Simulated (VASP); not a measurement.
# TiO2 (I4_1/amd) in VASP: further runs

TiO2 is run at these levels: PBE; tasks: relaxation of shape and atoms at fixed volume.

Everything below comes from runs of VASP 6.6.1. Logs are shortened: lines on timing, memory, paths and dates and some standing lists are left out, and cuts for length are marked.

### 1 The cell of the first run

It takes space group I4_1/amd (No. 141, tetragonal). Conventional cell: a = 3.714 Å, b = 3.714 Å, c = 8.930 Å, α = 90.00°, β = 90.00°, γ = 90.00°. Within 2.5 Å of Ti (site symmetry -4m2) lie 6 O at 1.88 to 1.93 Å. O (site symmetry 2mm) has 3 Ti at 1.88 to 1.93 Å and 2 O at 2.47 Å within 2.5 Å.

### 2 Relaxation of shape and atoms at fixed volume, PBE (10.26 Å³/atom)

Input file INCAR:

```
  PREC = Accurate
  ENCUT = 600
  EDIFF = 1E-7
  ISMEAR = 0
  SIGMA = 0.02
  LREAL = F
  LASPH = T
  NELM = 100
  ALGO = Normal
  ISIF = 4
  LWAVE = F
  LCHARG = F
  GGA = PE
  IBRION = 2
  NSW = 50
  EDIFFG = -0.01
```

Input file KPOINTS:

```
regular mesh
0
Gamma
  10 10 10
```

Input file POSCAR:

```
TiO2
1.0
   -1.8569890199      1.8569890199      4.4647806452
    1.8569890199     -1.8569890199      4.4647806452
    1.8569890199      1.8569890199     -4.4647806452
Ti O
2 4
Direct
    0.0000000000      0.0000000000      0.0000000000
    0.7500000000      0.2500000000      0.5000000000
    0.2159550230      0.2159550230      0.0000000000
    0.9659550230      0.4659550230      0.5000000000
    0.5340449770      0.0340449770      0.5000000000
    0.7840449770      0.7840449770      0.0000000000
```

Potentials or basis: VASP PAW PBE potentials, release 64 (Ti_sv, O).

On the command line:

```bash
$ cat potpaw_PBE.64/Ti_sv/POTCAR potpaw_PBE.64/O/POTCAR > POTCAR
$ mpirun -np 1 vasp_std > vasp.out
```

OUTCAR:

```text
PREC = Accurate
   ENCUT = 600
   EDIFF = 1E-7
   ISMEAR = 0
   LREAL = F
   LASPH = T
   NELM = 100
   ISIF = 4
   GGA = PE
   IBRION = 2
   NSW = 50
   EDIFFG = -0.01

 ion  position               nearest neighbor table
   1  0.000  0.000  0.000-   5 1.88   4 1.88   5 1.88   4 1.88   3 1.93   6 1.93   2 2.90   2 2.90
                             2 2.90   2 2.90
   2  0.750  0.250  0.500-   6 1.88   3 1.88   6 1.88   3 1.88   4 1.93   5 1.93   1 2.90   1 2.90
                             1 2.90   1 2.90
   3  0.216  0.216  0.000-   2 1.88   2 1.88   1 1.93
   4  0.966  0.466  0.500-   1 1.88   1 1.88   2 1.93
   5  0.534  0.034  0.500-   1 1.88   1 1.88   2 1.93
   6  0.784  0.784  0.000-   2 1.88   2 1.88   1 1.93

  LATTYP: Found a body centered tetragonal cell.
 ALAT       =     3.7139780398
 C/A-ratio  =     2.4043118173

  Lattice vectors:

 A1 = (  -1.8569890199,   1.8569890199,   4.4647806452)
 A2 = (   1.8569890199,  -1.8569890199,   4.4647806452)
 A3 = (   1.8569890199,   1.8569890199,  -4.4647806452)

Analysis of symmetry for initial positions (statically):
=====================================================================
 Subroutine PRICEL returns:
 Original cell was already a primitive cell.

 Routine SETGRP: Setting up the symmetry group for a
 body centered tetragonal supercell.

 Subroutine GETGRP returns: Found 16 space group operations
 (whereof  8 operations were pure point group operations)
 out of a pool of 16 trial point group operations.

The static configuration has the point symmetry D_2d.
 The point group associated with its full space group is D_4h.

Analysis of symmetry for dynamics (positions and initial velocities):
=====================================================================
 Subroutine PRICEL returns:
 Original cell was already a primitive cell.

 Routine SETGRP: Setting up the symmetry group for a
 body centered tetragonal supercell.

 Subroutine GETGRP returns: Found 16 space group operations
 (whereof  8 operations were pure point group operations)
 out of a pool of 16 trial point group operations.

The dynamic configuration has the point symmetry D_2d.
 The point group associated with its full space group is D_4h.

 Subroutine INISYM returns: Found 16 space group operations
 (whereof  8 operations are pure point group operations),
[... 110 lines left out ...]
   ISIF   =      4    stress and relaxation
   ISYM   =      2    0-nonsym 1-usesym 2-fastsym
   POTIM  = 0.5000    time-step for ionic-motion
   TEBEG  =    0.0;   TEEND  =   0.0 temperature during run
   PSTRESS=    0.0 pullay stress
   NELECT =      48.0000    total number of electrons
   NUPDOWN=      -1.0000    fix difference up-down
   EMIN   =  10.00;   EMAX   =-10.00  energy-range for DOS
   EFERMI =   0.00;   METHOD = LEGACY
   ISMEAR =     0;   SIGMA  =   0.02  broadening in eV -4-tet -1-fermi 0-gaus
   EFERMI_NEDOS =   21; number of points for ismear=-14 and -15
   IALGO  =     38    algorithm
   IMIX   =      4    mixing-type and parameters
     AMIX     =   0.40;   BMIX     =  1.00
     AMIX_MAG =   1.60;   BMIX_MAG =  1.00
  volume/ion in A,a.u.               =      10.26        69.27
  Fermi-wavevector in a.u.,A,eV,Ry     =   1.506592  2.847046 30.882767  2.269819
  Thomas-Fermi vector in A             =   2.617289
   LORBIT       =      0    0 simple, 1 ext, 2 COOP (PROOUT), +10 PAW based schemes
   GGA     = PE    functional components
   LHFCALC =     F    Hartree Fock is set to
   AEXX    =    0.0000 exact exchange contribution
   IVDW    =     0    specifies the selected vdW correction
   LEPSILON=     F    determine dielectric tensor
   LRPA    =     F    only Hartree local field effects (RPA)
 conjugate gradient relaxation of ions
 non-spin polarized calculation
 Gauss-broadening in eV      SIGMA  =   0.02
  energy-cutoff  :      600.00
  volume of cell :       61.59
 maximum number of plane-waves:      2113
 NGX is ok and might be reduce to    42

--------------------------------------- Ionic step        1  -------------------------------------------

 number of electron      47.9999998 magnetization

 Free energy of the ion-electron system (eV)
  ---------------------------------------------------
  ext. energy  EPLUGINS =         0.00000000
  ---------------------------------------------------
  free energy    TOTEN  =       -53.18957182 eV

  energy without entropy =      -53.18957182  energy(sigma->0) =      -53.18957182

------------------------ aborting loop because EDIFF is reached ----------------------------------------

  FORCE on cell =-STRESS in cart. coord.  units (eV):
  Direction    XX          YY          ZZ          XY          YZ          ZX
  --------------------------------------------------------------------------------------
  -------------------------------------------------------------------------------------
  Total       11.0594918     11.0594918     11.0872172      0.0000000      0.0000000      0.0000000
  in kB      287.7179549    287.7179549    288.4392437      0.0000000      0.0000000      0.0000000
  external PRESSURE =     287.9583845 kB  Pullay stress =       0.0000000 kB
[... 147 lines left out ...]
--------------------------------------- Ionic step        5  -------------------------------------------

 number of electron      47.9999999 magnetization

 Free energy of the ion-electron system (eV)
  ---------------------------------------------------
  ext. energy  EPLUGINS =         0.00000000
  ---------------------------------------------------
  free energy    TOTEN  =       -53.21278856 eV

  energy without entropy =      -53.21278856  energy(sigma->0) =      -53.21278856

 E-fermi :   4.7569     XC(G=0): -11.3310

 val. band max:        4.5311898467   @ k =   0.5000   0.5000  -0.0000
 cond. band min:       6.3753104418   @ k =   0.0000   0.0000   0.0000
 fundamental gap:      1.8441205951
 Fermi energy:         4.7569360007

 k-point     1 :       0.0000    0.0000    0.0000
  band No.  band energies     occupation
      1     -51.8067      2.00000
      2     -51.6950      2.00000
      3     -28.3966      2.00000
      4     -28.0946      2.00000
      5     -28.0946      2.00000
      6     -27.9679      2.00000
[... 733 lines left out ...]
     27       8.4625      0.00000
     28       8.5875      0.00000

 [... further k-points ...]

------------------------ aborting loop because EDIFF is reached ----------------------------------------

  FORCE on cell =-STRESS in cart. coord.  units (eV):
  Direction    XX          YY          ZZ          XY          YZ          ZX
  --------------------------------------------------------------------------------------
  -------------------------------------------------------------------------------------
  Total        9.7426554      9.7426554      9.7952167      0.0000000      0.0000000      0.0000000
  in kB      253.4598282    253.4598282    254.8272340      0.0000000      0.0000000      0.0000000
  external PRESSURE =     253.9156301 kB  Pullay stress =       0.0000000 kB
[... 21 lines left out ...]
  FREE ENERGIE OF THE ION-ELECTRON SYSTEM (eV)
  ---------------------------------------------------
  free  energy   TOTEN  =       -53.2127885641 eV

  energy  without entropy=      -53.2127885641  energy(sigma->0) =      -53.21278856

 reached required accuracy - stopping structural energy minimisation
```

OSZICAR:

```text
N       E                     dE             d eps       ncg     rms          rms(c)
DAV:   1     0.743396717160E+03    0.74340E+03   -0.27480E+04  5712   0.225E+03
DAV:   2     0.645376642714E+02   -0.67886E+03   -0.65699E+03  6072   0.626E+02
DAV:   3    -0.632047530958E+02   -0.12774E+03   -0.12343E+03  8924   0.231E+02
[... 47 lines left out ...]
DAV:   4    -0.532127195936E+02    0.19762E-02   -0.11890E-02  7372   0.104E+00    0.779E-02
DAV:   5    -0.532127723946E+02   -0.52801E-04   -0.85938E-04  6964   0.279E-01    0.464E-02
DAV:   6    -0.532127872165E+02   -0.14822E-04   -0.54668E-05  6956   0.730E-02    0.922E-03
DAV:   7    -0.532127882997E+02   -0.10832E-05   -0.57060E-06  7660   0.200E-02    0.529E-03
DAV:   8    -0.532127885883E+02   -0.28855E-06   -0.89713E-07  6488   0.898E-03    0.101E-03
DAV:   9    -0.532127885641E+02    0.24199E-07   -0.46873E-08  3824   0.184E-03
   5 F= -.53212789E+02 E0= -.53212789E+02  d E =-.153464E-01
```

Run time: 7.8 min. Hardware: 1 thread of Intel Xeon 6975P-C (Granite Rapids), shared host; peak memory 0.38 GiB.

Results:

- Free energy: -53.2128 eV
- Energy gained by relaxing: 3.9 meV/atom
- Ionic steps: 5
- Pressure after relaxing: 25.4 GPa
- Band gap on the k mesh: 1.84 eV (least direct gap 2.46 eV)

Forces in eV/Å, atoms in the order of the input:
```
Ti   0.000  0.000  0.000
Ti   0.000  0.000  0.000
O    0.000  0.000  0.003
O    0.000  0.000  0.003
O    0.000  0.000 -0.003
O    0.000  0.000 -0.003
```

Step by step:
```tsv
step	energy change (eV)	largest force (eV/Å)	pressure (GPa)	volume (Å³)
1	0.0000	0.2740	28.80	61.59
2	-0.0078	0.0284	27.81	61.59
3	-0.0079	0.0040	27.71	61.59
4	-0.0146	0.0041	27.13	61.59
5	-0.0232	0.0026	25.39	61.59
```

Final structure:
```
CELL_PARAMETERS angstrom
-1.87442 1.87442 4.38213
1.87442 -1.87442 4.38213
1.87442 1.87442 -4.38213
ATOMIC_POSITIONS crystal
Ti 0.00000 0.00000 0.00000
Ti 0.75000 0.25000 0.50000
O 0.22076 0.22076 0.00000
O 0.97076 0.47076 0.50000
O 0.52924 0.02924 0.50000
O 0.77924 0.77924 0.00000
```

### 3 Relaxation of shape and atoms at fixed volume, PBE (10.61 Å³/atom)

This run uses another cell than the first one, of 10.61 Å³/atom.

Input file INCAR:

```
ALGO = Normal
EDIFF = 1E-7
EDIFFG = -0.01
ENCUT = 600
GGA = PE
IBRION = 2
ISIF = 4
ISMEAR = 0
LASPH = True
LCHARG = False
LREAL = False
LWAVE = False
NELM = 100
NSW = 50
PREC = Accurate
SIGMA = 0.02
```

Input file KPOINTS:

```
k-points
0
Gamma
  10 10 10
```

Input file POSCAR:

```
TiO2
1.0
   -1.8626655098      1.8626655098      4.5888913242
    1.8626655098     -1.8626655098      4.5888913242
    1.8626655098      1.8626655098     -4.5888913242
Ti O
2 4
Direct
    0.0000000000      0.0000000000      0.0000000000
    0.7500000000      0.2500000000      0.5000000000
    0.2120514250      0.2120514250      0.0000000000
    0.9620514250      0.4620514250      0.5000000000
    0.5379485750      0.0379485750      0.5000000000
    0.7879485750      0.7879485750      0.0000000000
```

Potentials or basis: VASP PAW PBE potentials, release 64 (Ti_sv, O).

On the command line:

```bash
$ cat potpaw_PBE.64/Ti_sv/POTCAR potpaw_PBE.64/O/POTCAR > POTCAR
$ mpirun -np 1 vasp_std > vasp.out
```

It took 9.2 min on 1 thread of Intel Xeon 6975P-C (Granite Rapids), shared host; peak memory 0.39 GiB.

It converged, with:

| Item | Value |
| --- | --- |
| Free energy | -53.5047 eV |
| Energy gained by relaxing | 3.2 meV/atom |
| Ionic steps | 6 |
| Pressure after relaxing | 18.3 GPa |
| Largest force after relaxing | 0.006 eV/Å |
| Band gap on the k mesh | 1.95 eV (least direct gap 2.47 eV) |

Forces on the atoms (eV/Å):
```
Ti   0.000  0.000  0.000
Ti   0.000  0.000  0.000
O    0.000  0.000  0.006
O    0.000  0.000  0.006
O    0.000  0.000 -0.006
O    0.000  0.000 -0.006
```

The path:
```csv
step,energy change (eV),largest force (eV/Å),pressure (GPa),volume (Å³)
1,0.0000,0.2447,21.00,63.69
2,-0.0063,0.0301,20.24,63.69
3,-0.0063,0.0084,20.16,63.69
4,-0.0120,0.0074,19.68,63.69
5,-0.0191,0.0052,18.22,63.69
6,-0.0191,0.0056,18.31,63.69
```

Final structure:
```
CELL_PARAMETERS angstrom
-1.87942 1.87942 4.50746
1.87942 -1.87942 4.50746
1.87942 1.87942 -4.50746
ATOMIC_POSITIONS crystal
Ti 0.00000 0.00000 0.00000
Ti 0.75000 0.25000 0.50000
O 0.21637 0.21637 0.00000
O 0.96637 0.46637 0.50000
O 0.53363 0.03363 0.50000
O 0.78363 0.78363 0.00000
```

Levels at points of the mesh, in eV from the valence-band top:
```csv
k point,band 22,band 23,band 24,band 25,band 26,band 27
"(0.00, 0.00, 0.00)",-0.73,-0.69,-0.69,1.95,2.91,3.68
"(0.50, 0.00, 0.00)",-1.18,-0.98,-0.70,3.27,3.34,3.71
"(0.50, 0.50, 0.00)",-2.42,0.00,0.00,3.63,3.63,4.07
"(0.50, 0.50, 0.50)",-1.44,-0.31,-0.31,2.41,2.41,3.85
```

### 4 Relaxation of shape and atoms at fixed volume, PBE (10.96 Å³/atom)

This run uses another cell than the first one, of 10.96 Å³/atom.

Input file INCAR:

```
SYSTEM = TiO2
  ALGO = Normal
  EDIFF = 1E-6
  EDIFFG = -0.01
  ENCUT = 600
  GGA = PE
  IBRION = 2
  ISIF = 4
  ISMEAR = 0
  LASPH = .TRUE.
  LCHARG = .FALSE.
  LREAL = .FALSE.
  LWAVE = .FALSE.
  NELM = 80
  NSW = 50
  PREC = Accurate
  SIGMA = 0.02
```

Input file KPOINTS:

```
k-points
0
G
  10 10 10
  0 0 0
```

Input file POSCAR:

```
TiO2
1.0
   -1.8707919918      1.8707919918      4.6990814804
    1.8707919918     -1.8707919918      4.6990814804
    1.8707919918      1.8707919918     -4.6990814804
Ti O
2 4
Direct
    0.0000000000      0.0000000000      0.0000000000
    0.7500000000      0.2500000000      0.5000000000
    0.2090215989      0.2090215989      0.0000000000
    0.9590215989      0.4590215989      0.5000000000
    0.5409784011      0.0409784011      0.5000000000
    0.7909784011      0.7909784011      0.0000000000
```

On the command line:

```bash
$ cat potpaw_PBE.64/Ti_sv/POTCAR potpaw_PBE.64/O/POTCAR > POTCAR
$ mpirun -np 1 vasp_std > vasp.out
```

Run time: 13 min. Hardware: 1 thread of Intel Xeon 6975P-C (Granite Rapids), shared host; peak memory 0.44 GiB.

Results (log left out):

```yaml
Free_energy: -53.7071 eV
Energy_gained_by_relaxing: 2.2 meV/atom
Ionic_steps: 8
Pressure_after_relaxing: 11.8 GPa
Band_gap_on_the_k_mesh: 2.03 eV (least direct gap 2.47 eV)
```

The path:
```csv
step,energy change (eV),largest force (eV/Å),pressure (GPa),volume (Å³)
1,0.0000,0.2096,13.76,65.78
2,-0.0045,0.0261,13.16,65.78
3,-0.0045,0.0156,13.12,65.78
4,-0.0089,0.0148,12.73,65.78
5,-0.0130,0.0129,11.87,65.78
6,-0.0130,0.0125,11.85,65.78
7,-0.0130,0.0137,11.75,65.78
8,-0.0131,0.0003,11.79,65.78
```

Final structure:
```
Ti O
1.0
    -1.88503    1.88503    4.62835
     1.88503   -1.88503    4.62835
     1.88503    1.88503   -4.62835
Ti O
2 4
Direct
  0.00000 0.00000 0.00000
  0.75000 0.25000 0.50000
  0.21258 0.21258 0.00000
  0.96258 0.46258 0.50000
  0.53742 0.03742 0.50000
  0.78742 0.78742 0.00000
```

Levels at points of the mesh, in eV from the valence-band top:
```csv
k point,band 20,band 21,band 22,band 23,band 24,band 25,band 26,band 27,band 28
"(0.00, 0.00, 0.00)",-0.77,-0.74,-0.74,-0.58,-0.58,2.03,2.88,3.83,3.83
"(0.50, 0.00, 0.00)",-2.10,-2.06,-1.07,-0.91,-0.66,3.25,3.46,3.64,3.81
"(0.50, 0.50, 0.00)",-2.80,-2.25,-2.25,0.00,0.00,3.50,3.50,3.96,3.96
"(0.50, 0.50, 0.50)",-1.39,-1.36,-1.36,-0.21,-0.21,2.44,2.44,3.80,3.80
```

### 5 Relaxation of shape and atoms at fixed volume, PBE (11.31 Å³/atom)

This run uses another cell than the first one, of 11.31 Å³/atom.

Input file INCAR:

```
ALGO = Normal
EDIFF = 1E-7
EDIFFG = -0.01
ENCUT = 600
GGA = PE
IBRION = 2
ISIF = 4
ISMEAR = 0
LASPH = T
LCHARG = F
LREAL = F
LWAVE = F
NELM = 60
NSW = 50
PREC = Accurate
SIGMA = 0.02
```

Input file KPOINTS:

```
k-points
0
Gamma
  10 10 10
```

Input file POSCAR:

```
TiO2
1.0
   -1.8804189931      1.8804189931      4.7995288038
    1.8804189931     -1.8804189931      4.7995288038
    1.8804189931      1.8804189931     -4.7995288038
Ti O
2 4
Direct
    0.0000000000      0.0000000000      0.0000000000
    0.7500000000      0.2500000000      0.5000000000
    0.2064947456      0.2064947456      0.0000000000
    0.9564947456      0.4564947456      0.5000000000
    0.5435052544      0.0435052544      0.5000000000
    0.7935052544      0.7935052544      0.0000000000
```

On the command line:

```bash
$ cat potpaw_PBE.64/Ti_sv/POTCAR potpaw_PBE.64/O/POTCAR > POTCAR
$ mpirun -np 1 vasp_std > vasp.out
```

It took 12 min on 1 thread of Intel Xeon 6975P-C (Granite Rapids), shared host; peak memory 0.47 GiB.

It converged, with:

| Property | Result |
| --- | --- |
| Free energy | -53.8276 eV |
| Energy gained by relaxing | 1.5 meV/atom |
| Ionic steps | 5 |
| Pressure after relaxing | 6.0 GPa |
| Largest force after relaxing | 0.008 eV/Å |
| Band gap on the k mesh | 2.09 eV (least direct gap 2.45 eV) |

Forces on the atoms (eV/Å):
```
Ti   0.000  0.000  0.000
Ti   0.000  0.000  0.000
O    0.000  0.000  0.008
O    0.000  0.000  0.008
O    0.000  0.000 -0.008
O    0.000  0.000 -0.008
```

Stress tensor (GPa, compression positive):
```
6.05 0.00 0.00
0.00 6.05 0.00
0.00 0.00 5.84
```

Step by step:
```tsv
step	energy change (eV)	largest force (eV/Å)	pressure (GPa)	volume (Å³)
1	0.0000	0.1871	7.20	67.88
2	-0.0035	0.0246	6.72	67.88
3	-0.0035	0.0192	6.71	67.88
4	-0.0060	0.0156	6.48	67.88
5	-0.0089	0.0077	5.98	67.88
```

Final structure:
```xyz
6
Lattice="-1.8899 1.8899 4.7513 1.8899 -1.8899 4.7513 1.8899 1.8899 -4.7513" Properties=species:S:1:pos:R:3 pbc="T T T"
Ti    0.0000    0.0000    0.0000
Ti    0.0000    1.8899    2.3757
O     0.0000    0.0000    1.9863
O     0.0000    1.8899    4.3620
O     0.0000    1.8899    0.3893
O     0.0000    0.0000    7.5164
```

Levels at points of the mesh, in eV from the valence-band top:
```
           k point  band 20  band 21  band 22  band 23  band 24  band 25  band 26  band 27  band 28
(0.00, 0.00, 0.00)    -0.78    -0.78    -0.78    -0.49    -0.49     2.09     2.83     3.94     3.94
(0.50, 0.00, 0.00)    -1.98    -1.97    -0.97    -0.87    -0.65     3.23     3.52     3.55     3.67
(0.50, 0.50, 0.00)    -2.68    -2.10    -2.10    -0.03    -0.03     3.35     3.35     3.82     3.82
(0.50, 0.50, 0.50)    -1.36    -1.29    -1.29    -0.14    -0.14     2.45     2.45     3.75     3.75
```

### 6 Summary

```tsv
cell	gap on the mesh (eV)	pressure (GPa)	largest force (eV/Å)
relaxed from a = 5.180 Å, angles 138.0, 138.0, 60.9°, 6 atoms, atomic positions A	1.84	25.4	-
relaxed from a = 5.291 Å, angles 138.8, 138.8, 59.7°, 6 atoms, atomic positions B	1.95	18.3	0.01
relaxed from a = 5.393 Å, angles 139.4, 139.4, 58.8°, 6 atoms, atomic positions C	2.03	11.8	-
relaxed from a = 5.487 Å, angles 139.9, 139.9, 58.0°, 6 atoms, atomic positions D	2.09	6.0	0.01
```

Alike in all rows: task relaxation of shape and atoms at fixed volume; level PBE; potentials or basis VASP PAW PBE potentials, release 64 (Ti_sv, O); no spin polarisation; k mesh 10 × 10 × 10; cutoff (eV) 600; smearing gaussian 0.02 eV.

Total energies depend on the potentials used, so only differences within one code and one set of settings carry meaning.
